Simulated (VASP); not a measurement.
Here is a VASP 6.6.1 calculation.

INCAR

```
PREC = Accurate
ENCUT = 400
EDIFF = 1E-6
ISMEAR = -1
SIGMA = 0.02
LREAL = False
LASPH = True
NELM = 120
ALGO = Normal
ISIF = 2
LWAVE = False
LCHARG = True
LDIPOL = True
IDIPOL = 3
DIPOL = 0.5 0.5 0.293
GGA = PE
LELF = True
LVHAR = True
LVACPOTAV = True
NBANDS = 19
GGA_COMPAT = False
NELMDL = -8
```

Contents of KPOINTS:

```
regular mesh
0
Gamma
  6 6 1
```

POSCAR

```
TiTeSe
1.0
    3.6831555593      0.0000000000      0.0000000000
   -1.8415777796      3.1897062804      0.0000000000
    0.0000000000      0.0000000000     30.7625539864
Ti Se Te
1 1 1
Direct
    0.0000000000      0.0000000000      0.2972932513
    0.3333333333      0.6666666667      0.3421224658
    0.6666666667      0.3333333333      0.2382747377
```

Potentials or basis: VASP PAW PBE potentials, release 64 (Ti_sv, Se, Te).

The run is started by

```console
$ cat potpaw_PBE.64/Ti_sv/POTCAR potpaw_PBE.64/Se/POTCAR potpaw_PBE.64/Te/POTCAR > POTCAR
$ mpirun -np 1 vasp_std > vasp.out
```

**Question.** What does it give for the largest force?

**Answer.** 0.235 eV/Å.

**Question.** What does it give for the band gap on the k mesh?

**Answer.** Zero (bands 12 and 13 overlap by 0.30 eV).

Forces in eV/Å, atoms in the order of the input:
```
Ti   0.000  0.000  0.038
Se   0.000  0.000  0.197
Te   0.000  0.000 -0.235
```

Caveat: spin-orbit coupling is left out, which moves the levels of the heavy elements.

Run time: the PBE single point behind this (3 atoms in its input) took 73 s on one MPI rank of Intel Xeon 8481C. The host was shared with other jobs.
